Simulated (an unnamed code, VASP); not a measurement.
## Ti in VASP and in the unnamed code

```
CELL_PARAMETERS angstrom
2.86474 0.00000 0.00000
-1.43237 2.48093 0.00000
0.00000 0.00000 4.54586
ATOMIC_POSITIONS crystal
Ti 0.33333 0.66667 0.25000
Ti 0.66667 0.33333 0.75000
```

Alike in both runs: functional LDA; k mesh 15 × 15 × 8; occupations fermi-dirac, width 0.15 eV; no spin polarisation.

The unnamed code relaxed the structure, and its values are those at the end. VASP's run is a single point on that final structure, the one shown.

```csv
,VASP,unnamed code
version,VASP 6.6.1,unnamed code
potentials or method,"VASP PAW LDA potentials, release 64 (Ti_sv)","scalar-relativistic, plane waves, PAW"
plane-wave cutoff (eV),520,420
valence electrons in the cell,24,24
```

```tsv
	VASP	unnamed code	unnamed code less VASP
gap on the k mesh at the Fermi level (eV)	none	none	-
pressure (GPa)	-0.3	0.0	+0.28
```

The unnamed code warns that its potentials were made for another functional, while VASP's fit it. LDA's correlation is that of Perdew and Zunger in VASP and of Perdew and Wang (1992) in the unnamed code. A gap of «none» marks a metal or a gap that the smearing closes.

How long it took:

- unnamed code: 2.7 s of wall time on 4 threads of an AMD EPYC 9R45 (Zen 5), started by `dft run input.yaml --threads 4 --pin off --max-ram 10240MiB --backend cpu --events-out ev --progress --plain --runs-dir out`.

Each run was timed once on a shared host, so it is rough. The unnamed code's time covers its whole relaxation, of 6 steps. The unnamed code was a development build.
